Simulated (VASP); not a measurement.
# GaN in VASP: single point with PBE+D3(BJ)

Aim: the single point of GaN with PBE+D3(BJ).

Everything below comes from runs of VASP 6.6.1. Logs are shortened: lines on timing, memory, paths and dates and some standing lists are left out, and cuts for length are marked.

**1. The cell of the first run**

The cell holds a slab with vacuum, 2 atoms: a = 3.259 Å, b = 3.259 Å, c = 21.320 Å, α = 90.00°, β = 90.00°, γ = 120.00°.

**2. Single point, PBE+D3(BJ)**

INCAR reads:

```
PREC = Accurate ; ENCUT = 520
EDIFF = 1E-6 ; ISMEAR = 0
SIGMA = 0.04 ; LREAL = False
LASPH = True ; NELM = 120
ALGO = Normal ; ISIF = 2
LWAVE = False ; LCHARG = False
LDIPOL = True ; IDIPOL = 3
DIPOL = 0.5 0.5 0.657 ; GGA = PE
IVDW = 12 ; NBANDS = 16
GGA_COMPAT = False ; NELMDL = -8
```

KPOINTS reads:

```
Automatic mesh
0
Gamma
  12 12 1
```

POSCAR reads:

```
GaN
1.0
    3.2591236562      0.0000000000      0.0000000000
   -1.6295618281      2.8224838803      0.0000000000
    0.0000000000      0.0000000000     21.3200000000
Ga N
1 1
Direct
    0.3333333333      0.6666666667      0.6560336216
    0.6666666667      0.3333333333      0.6574326298
```

Potentials or basis: VASP PAW PBE potentials, release 64 (Ga_d, N).

Run with:

```console
$ cat potpaw_PBE.64/Ga_d/POTCAR potpaw_PBE.64/N/POTCAR > POTCAR
$ mpirun -np 1 vasp_std > vasp.out
```

OUTCAR:

```text
PREC = Accurate
   ENCUT = 520
   EDIFF = 1E-6
   ISMEAR = 0
   LREAL = False
   LASPH = True
   NELM = 120
   ISIF = 2
   GGA = PE
   IVDW = 12
   NELMDL = -8
 IVDW          = 12

 ion  position               nearest neighbor table
   1  0.333  0.667  0.656-   2 1.88   2 1.88   2 1.88
   2  0.667  0.333  0.657-   1 1.88   1 1.88   1 1.88

  LATTYP: Found a hexagonal cell.
 ALAT       =     3.2591236562
 C/A-ratio  =     6.5416358043

  Lattice vectors:

 A1 = (   3.2591236562,   0.0000000000,   0.0000000000)
 A2 = (  -1.6295618281,   2.8224838803,   0.0000000000)
 A3 = (   0.0000000000,   0.0000000000,  21.3200000000)

Analysis of symmetry for initial positions (statically):
=====================================================================
 Subroutine PRICEL returns:
 Original cell was already a primitive cell.

 Routine SETGRP: Setting up the symmetry group for a
 hexagonal supercell.

 Subroutine GETGRP returns: Found  6 space group operations
 (whereof  6 operations were pure point group operations)
 out of a pool of 24 trial point group operations.

The static configuration has the point symmetry C_3v.

Analysis of symmetry for dynamics (positions and initial velocities):
=====================================================================
 Subroutine PRICEL returns:
 Original cell was already a primitive cell.

 Routine SETGRP: Setting up the symmetry group for a
 hexagonal supercell.

 Subroutine GETGRP returns: Found  6 space group operations
 (whereof  6 operations were pure point group operations)
 out of a pool of 24 trial point group operations.

The dynamic configuration has the point symmetry C_3v.

 Subroutine INISYM returns: Found  6 space group operations
 (whereof  6 operations are pure point group operations),
 and found     1 'primitive' translations

----------------------------------------------------------------------------------------

                                     Primitive cell

  volume of cell :     196.1189

  direct lattice vectors                    reciprocal lattice vectors
     3.259123656  0.000000000  0.000000000     0.306830948  0.177148930  0.000000000
    -1.629561828  2.822483880  0.000000000     0.000000000  0.354297860  0.000000000
     0.000000000  0.000000000 21.320000000     0.000000000  0.000000000  0.046904315

  length of vectors
     3.259123656  3.259123656 21.320000000     0.354297860  0.354297860  0.046904315

  position of ions in fractional coordinates (direct lattice)
     0.333333333  0.666666667  0.656033622
     0.666666667  0.333333333  0.657432630

  ion indices of the primitive-cell ions
   primitive index   ion index
                 1           1
                 2           2

----------------------------------------------------------------------------------------

 KPOINTS: Automatic mesh

Automatic generation of k-mesh.
 Grid dimensions read from file:
 generate k-points for:   12   12    1

 Generating k-lattice:

  Cartesian coordinates                     Fractional coordinates (reciprocal lattice)
     0.025569246  0.014762411  0.000000000     0.083333333  0.000000000  0.000000000
     0.000000000  0.029524822  0.000000000     0.000000000  0.083333333  0.000000000
     0.000000000  0.000000000  0.046904315     0.000000000  0.000000000  1.000000000

  Length of vectors
     0.029524822  0.029524822  0.046904315

  Shift w.r.t. Gamma in fractional coordinates (k-lattice)
     0.000000000  0.000000000  0.000000000

 Subroutine IBZKPT returns following result:
 ===========================================

 Found     19 irreducible k-points:

 Following reciprocal coordinates:
            Coordinates               Weight
  0.000000  0.000000  0.000000      1.000000
  0.083333  0.000000  0.000000      6.000000
  0.166667 -0.000000  0.000000      6.000000
  0.250000  0.000000  0.000000      6.000000
  0.333333  0.000000  0.000000      6.000000
  0.416667 -0.000000  0.000000      6.000000
[... 11 lines left out ...]
  0.333333  0.250000  0.000000     12.000000
  0.333333  0.333333  0.000000      2.000000
   k-points           NKPTS =     19   k-points in BZ     NKDIM =     19   number of bands    NBANDS=     16
   number of dos      NEDOS =    301   number of ions     NIONS =      2
   total plane-waves  NPLWV =  92160
   dimension x,y,z NGX =    24 NGY =   24 NGZ =  160
   dimension x,y,z NGXF=    48 NGYF=   48 NGZF=  320
   ions per type =               1   1
   NGX,Y,Z   is equivalent  to a cutoff of  12.24, 12.24, 12.48 a.u.
   NGXF,Y,Z  is equivalent  to a cutoff of  24.48, 24.48, 24.95 a.u.
 SYSTEM =  unknown system
   PREC   = accura    normal or accurate (medium, high low for compatibility)
   ISTART =      0    job   : 0-new  1-cont  2-samecut
   ICHARG =      2    charge: 1-file 2-atom 10-const
   ISPIN  =      1    spin polarized calculation?
   LNONCOLLINEAR =      F non collinear calculations
   LSORBIT =      F    spin-orbit coupling
   LASPH  =      T    aspherical Exc in radial PAW
   ENCUT  =  520.0 eV  38.22 Ry    6.18 a.u.   6.06  6.06 39.64*2*pi/ulx,y,z
   NELM   =    120;   NELMIN=  2; NELMDL= -8     # of ELM steps
   EDIFF  = 0.1E-05   stopping-criterion for ELM
   LREAL  =      F    real-space projection
   EDIFFG = 0.1E-04   stopping-criterion for IOM
   NSW    =      0    number of steps for IOM
   IBRION =     -1    ionic relax: 0-MD 1-quasi-New 2-CG
   NFREE  =      0    steps in history (QN), initial steepest desc. (CG)
   ISIF   =      2    stress and relaxation
   ISYM   =      2    0-nonsym 1-usesym 2-fastsym
   POTIM  = 0.5000    time-step for ionic-motion
   TEBEG  =    0.0;   TEEND  =   0.0 temperature during run
   PSTRESS=    0.0 pullay stress
   NELECT =      18.0000    total number of electrons
   NUPDOWN=      -1.0000    fix difference up-down
   EMIN   =  10.00;   EMAX   =-10.00  energy-range for DOS
   EFERMI =   0.00;   METHOD = LEGACY
   ISMEAR =     0;   SIGMA  =   0.04  broadening in eV -4-tet -1-fermi 0-gaus
   EFERMI_NEDOS =   21; number of points for ismear=-14 and -15
   IALGO  =     38    algorithm
   IMIX   =      4    mixing-type and parameters
     AMIX     =   0.40;   BMIX     =  1.00
     AMIX_MAG =   1.60;   BMIX_MAG =  1.00
  volume/ion in A,a.u.               =      98.06       661.74
  Fermi-wavevector in a.u.,A,eV,Ry     =   0.738458  1.395483  7.419533  0.545320
  Thomas-Fermi vector in A             =   1.832385
   LORBIT       =      0    0 simple, 1 ext, 2 COOP (PROOUT), +10 PAW based schemes
   GGA     = PE    functional components
   LHFCALC =     F    Hartree Fock is set to
   AEXX    =    0.0000 exact exchange contribution
   IVDW    =    12    specifies the selected vdW correction
   LEPSILON=     F    determine dielectric tensor
   LRPA    =     F    only Hartree local field effects (RPA)
 non-spin polarized calculation
 Gauss-broadening in eV      SIGMA  =   0.04
  energy-cutoff  :      520.00
  volume of cell :      196.12
 maximum number of plane-waves:      5358
   NGX = 13   NGY = 13   NGZ = 79

 dipolmoment           0.000000      0.000000     -0.000000 electrons x Angstroem

 number of electron      18.0000004 magnetization

 dipolmoment           0.000000      0.000000      0.008592 electrons x Angstroem

 Free energy of the ion-electron system (eV)
  ---------------------------------------------------
  ext. energy  EPLUGINS =         0.00000000
  ---------------------------------------------------
  free energy    TOTEN  =       -11.43001654 eV

  energy without entropy =      -11.43001654  energy(sigma->0) =      -11.43001654

 E-fermi :  -3.8958     XC(G=0):  -2.0560

 val. band max:       -4.1084608129   @ k =   0.3333   0.3333   0.0000
 cond. band min:      -2.2235758602   @ k =   0.0000   0.0000   0.0000
 fundamental gap:      1.8848849527
 Fermi energy:        -3.8958114726

 k-point     1 :       0.0000    0.0000    0.0000
  band No.  band energies     occupation
      1     -19.2106      2.00000
      2     -17.5311      2.00000
      3     -17.5311      2.00000
      4     -17.3481      2.00000
      5     -17.3481      2.00000
      6     -16.6438      2.00000
[... 8 lines left out ...]
     15       2.8980      0.00000
     16       3.2443      0.00000

 k-point     2 :       0.0833    0.0000    0.0000
  band No.  band energies     occupation
      1     -19.1638      2.00000
      2     -17.5364      2.00000
      3     -17.5141      2.00000
      4     -17.3553      2.00000
      5     -17.3492      2.00000
      6     -16.6034      2.00000
[... 8 lines left out ...]
     15       3.0426      0.00000
     16       3.3062      0.00000

 k-point     3 :       0.1667   -0.0000    0.0000
  band No.  band energies     occupation
      1     -19.0406      2.00000
      2     -17.5453      2.00000
      3     -17.4671      2.00000
      4     -17.3746      2.00000
      5     -17.3520      2.00000
      6     -16.4781      2.00000
[... 8 lines left out ...]
     15       3.4448      0.00000
     16       3.4953      0.00000

 k-point     4 :       0.2500    0.0000    0.0000
  band No.  band energies     occupation
      1     -18.8881      2.00000
      2     -17.5439      2.00000
      3     -17.4019      2.00000
      4     -17.4005      2.00000
      5     -17.3554      2.00000
      6     -16.2567      2.00000
[... 8 lines left out ...]
     15       3.8375      0.00000
     16       3.9540      0.00000
[... 229 lines left out ...]
 k-point    17 :       0.2500    0.2500    0.0000
  band No.  band energies     occupation
      1     -18.6361      2.00000
      2     -17.5475      2.00000
      3     -17.4347      2.00000
      4     -17.3806      2.00000
      5     -17.2834      2.00000
      6     -15.4677      2.00000
[... 8 lines left out ...]
     15       5.2673      0.00000
     16       5.4990      0.00000

 k-point    18 :       0.3333    0.2500    0.0000
  band No.  band energies     occupation
      1     -18.5973      2.00000
      2     -17.5444      2.00000
      3     -17.4378      2.00000
      4     -17.3878      2.00000
      5     -17.2719      2.00000
      6     -15.2422      2.00000
[... 8 lines left out ...]
     15       6.1882      0.00000
     16       6.2390      0.00000

 k-point    19 :       0.3333    0.3333    0.0000
  band No.  band energies     occupation
      1     -18.5802      2.00000
      2     -17.5486      2.00000
      3     -17.4356      2.00000
      4     -17.3937      2.00000
      5     -17.2712      2.00000
      6     -15.1509      2.00000
[... 8 lines left out ...]
     15       6.8625      0.00000
     16       7.1535      0.00000

------------------------ aborting loop because EDIFF is reached ----------------------------------------

 vacuum level on the upper side and lower side of the slab       (xc-potential included)        -0.090        -0.257

 Edisp (eV)   -0.17106

 E8    (eV) :    -0.0727

  FORCE on cell =-STRESS in cart. coord.  units (eV):
  Direction    XX          YY          ZZ          XY          YZ          ZX
  --------------------------------------------------------------------------------------
  -------------------------------------------------------------------------------------
  Total      -1.71992    -1.71992    -0.01460    -0.00000    -0.00000    -0.00000
  in kB     -14.05076   -14.05076    -0.11924    -0.00000    -0.00000    -0.00000
  external pressure =       -9.41 kB  Pullay stress =        0.00 kB

 VOLUME and BASIS-vectors are now :
 -----------------------------------------------------------------------------
  energy-cutoff  :      520.00
  volume of cell :      196.12
      direct lattice vectors                 reciprocal lattice vectors
     3.259123656  0.000000000  0.000000000     0.306830948  0.177148930  0.000000000
    -1.629561828  2.822483880  0.000000000     0.000000000  0.354297860  0.000000000
     0.000000000  0.000000000 21.320000000     0.000000000  0.000000000  0.046904315

 POSITION                                       TOTAL-FORCE (eV/Angst)
 -----------------------------------------------------------------------------------
     -0.00000      1.88166     13.98664        -0.000000     -0.000000      0.110751
      1.62956      0.94083     14.01646         0.000000      0.000000     -0.110751
 -----------------------------------------------------------------------------------
    total drift:                                0.000005     -0.000002      0.000582

  FREE ENERGIE OF THE ION-ELECTRON SYSTEM (eV)
  ---------------------------------------------------
  free  energy   TOTEN  =       -11.6010795351 eV

  energy  without entropy=      -11.6010795351  energy(sigma->0) =      -11.60107954

 vacuum level on the upper side and lower side of the slab         1.133         0.964
```

Run time: 32 s. Hardware: 1 thread of Intel Xeon 6975P-C (Granite Rapids), shared host; peak memory 0.3 GiB.

What came out:

| Property | Result |
| --- | --- |
| Free energy | -11.6011 eV |
| Largest force | 0.111 eV/Å |
| Band gap on the k mesh | 1.88 eV (least direct gap 2.29 eV) |
| Dispersion energy per atom | -0.086 eV |

Forces on the atoms (eV/Å):
```
Ga   0.000  0.000  0.111
N    0.000  0.000 -0.111
```
